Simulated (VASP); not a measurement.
Runs of VASP 6.6.1 on CuCl. The structure is that of space group F-43m (No. 216), or close to it. The cells are those of the table. 

```csv
task,cell,k mesh,smearing,gap on the mesh (eV),pressure (GPa),relaxed volume (Å³/atom)
relaxation of cell and atoms,"relaxed from a = 3.822 Å, angles 60.0°, 2 atoms",12 × 12 × 12,gaussian 0.02 eV,0.53,0.0,20.01
single point,"a = 3.835 Å, angles 60.0°, 2 atoms",12 × 12 × 12,gaussian 0.02 eV,0.53,0.1,-
single point,"a = 3.822 Å, angles 60.0°, 2 atoms",6 × 6 × 6,gaussian 0.1 eV,0.55,0.6,-
single point,"a = 3.835 Å, angles 60.0°, 2 atoms",12 × 12 × 12,gaussian 0.01 eV,0.53,0.1,-
relaxation of cell and atoms,"relaxed from a = 3.835 Å, angles 60.0°, 2 atoms",12 × 12 × 12,gaussian 0.01 eV,0.53,0.0,(a)
```

Alike in all rows: level PBE; potentials or basis VASP PAW PBE potentials, release 64 (Cu, Cl); no spin polarisation; cutoff (eV) 600.

**Question.** Estimate the missing entries.

**Answer.** (a) 20.00.

Caveats: semilocal functionals underestimate gaps, and a narrow one can read as zero.

A k mesh can miss the band edges.

Wall-clock times with 2 atoms in the input: PBE single point (3 runs), 10 to 41 s each; PBE cell relaxation (2 runs), 85 to 86 s each. They ran on one MPI rank of Intel Xeon Platinum 8259CL (Skylake/Cascade Lake). Launch command: `mpirun -np 1 vasp_std > vasp.out`. This isn't a like-for-like benchmark. The hosts were shared with other jobs.
